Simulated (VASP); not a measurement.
Set up this calculation in VASP 6.6.1, as the native input.

```yaml
Task: single point
Functional: PBE
Potentials_or_basis: VASP PAW PBE potentials, release 64 (La, Zr_sv, O)
Cutoff: 600 eV
k_mesh: 6 × 6 × 6
Occupations: gaussian, width 0.2 eV
Spin: no spin polarisation
Dipole_correction: no
Further_INCAR_settings: ALGO = Normal; EDIFF = 1e-06; NBANDS = 32
```

The structure of LaZr2O2 lies in POSCAR:

```
LaZr2O2
1.0
   -1.7532014653      2.2115616143      5.5463857799
    1.7532014653     -2.2115616143      5.5463857799
    1.7532014653      2.2115616143     -5.5463857799
La Zr O
1 2 2
Direct
    0.5000000000      0.0000000000      0.5000000000
    0.1910475710      0.6910475710      0.5000000000
    0.8089524290      0.3089524290      0.5000000000
    0.3296853836      0.3296853836      0.0000000000
    0.6703146164      0.6703146164      0.0000000000
```

The cell was generated, and may not be a known phase.

One way to write it, as run:

INCAR

```
PREC = Accurate
ENCUT = 600
EDIFF = 1E-6
ISMEAR = 0
SIGMA = 0.2
LREAL = F
LASPH = T
NELM = 200
ALGO = Normal
ISIF = 2
LWAVE = F
LCHARG = F
GGA = PE
NBANDS = 32
GGA_COMPAT = F
LMAXMIX = 6
```

KPOINTS

```
regular mesh
0
Gamma
  6 6 6
```

Potentials or basis: VASP PAW PBE potentials, release 64 (La, Zr_sv, O).

Run with:

```bash
$ cat potpaw_PBE.64/La/POTCAR potpaw_PBE.64/Zr_sv/POTCAR potpaw_PBE.64/O/POTCAR > POTCAR
$ mpirun -np 1 vasp_std > vasp.out
```

Results of the run:

```json
{
  "Pressure": "0.1 GPa",
  "Largest force": "0.036 eV/Å",
  "Band gap on the k mesh": "zero (an odd number of electrons rules out a gap without spin polarisation)"
}
```

Caveat: spin-orbit coupling is left out, which moves the levels of the heavy elements.

It took 5.1 min on 1 thread of Intel(R) Xeon(R) Processor (Emerald Rapids) (shared host), peak memory 0.47 GiB.
